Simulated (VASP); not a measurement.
**Ga3BAs4: single point with PBEsol**

The system is Ga3BAs4.

```
Ga B As
1.0
     0.00000    2.75344   -2.75344
    -2.75344   -5.50689   -2.75344
    -5.50689    2.75344    2.75344
Ga B As
3 1 4
Direct
  0.75000 0.50000 0.25000
  0.00000 0.00000 0.00000
  0.25000 0.50000 0.75000
  0.50000 0.00000 0.50000
  0.93750 0.87500 0.31250
  0.18750 0.37500 0.06250
  0.43750 0.87500 0.81250
  0.68750 0.37500 0.56250
```

```yaml
Program: VASP 6.6.1
Task: single point
Functional: PBEsol
Potentials_or_basis: VASP PAW PBE potentials, release 64 (Ga_d, B, As)
Cutoff: 500 eV
k_mesh: 6 × 6 × 4
Occupations: gaussian, width 0.1 eV
Spin: no spin polarisation
Dipole_correction: no
Further_INCAR_settings: ALGO = Normal; EDIFF = 1e-06; NBANDS = 41
```

```
Pressure               : -0.7 GPa
Largest force          : 2.605 eV/Å
Band gap on the k mesh : 0.55 eV
```

Forces in eV/Å, atoms in the order of the input:
```
Ga  -0.004  0.086  0.086
Ga   0.024 -0.102 -0.102
Ga   0.145  0.065  0.065
B   -0.099 -0.043 -0.043
As  -2.604  0.037  0.037
As  -0.046 -0.064 -0.064
As   1.298 -1.282 -1.282
As   1.286  1.303  1.303
```

Stress tensor (GPa, compression positive):
```
-0.83 -0.01 -0.01
-0.01 -0.57 -0.08
-0.01 -0.08 -0.57
```

Levels at points of the mesh, in eV from the valence-band top:
```csv
k point,band 29,band 30,band 31,band 32,band 33,band 34
"(0.00, 0.00, 0.00)",-0.04,-0.01,0.00,0.55,1.21,2.01
"(0.50, 0.00, 0.00)",-2.89,-1.95,-1.91,2.49,2.88,3.15
"(0.00, 0.50, 0.00)",-0.84,-0.70,-0.69,0.65,1.29,1.40
"(0.00, 0.00, 0.50)",-1.35,-1.27,-1.21,1.82,2.44,2.59
"(0.50, 0.00, 0.50)",-2.22,-1.29,-1.28,0.83,1.27,1.53
"(0.00, 0.50, 0.50)",-2.21,-0.89,-0.75,1.55,1.95,2.38
```

It took 7 min on 1 thread of Oxide Virtual Turin-like Processor (shared host), peak memory 0.38 GiB.

Caveat: semilocal functionals underestimate gaps, and a narrow one can read as zero; the PAW data sets were made with another functional, which shifts forces and pressure a little. A k mesh can miss the band edges.
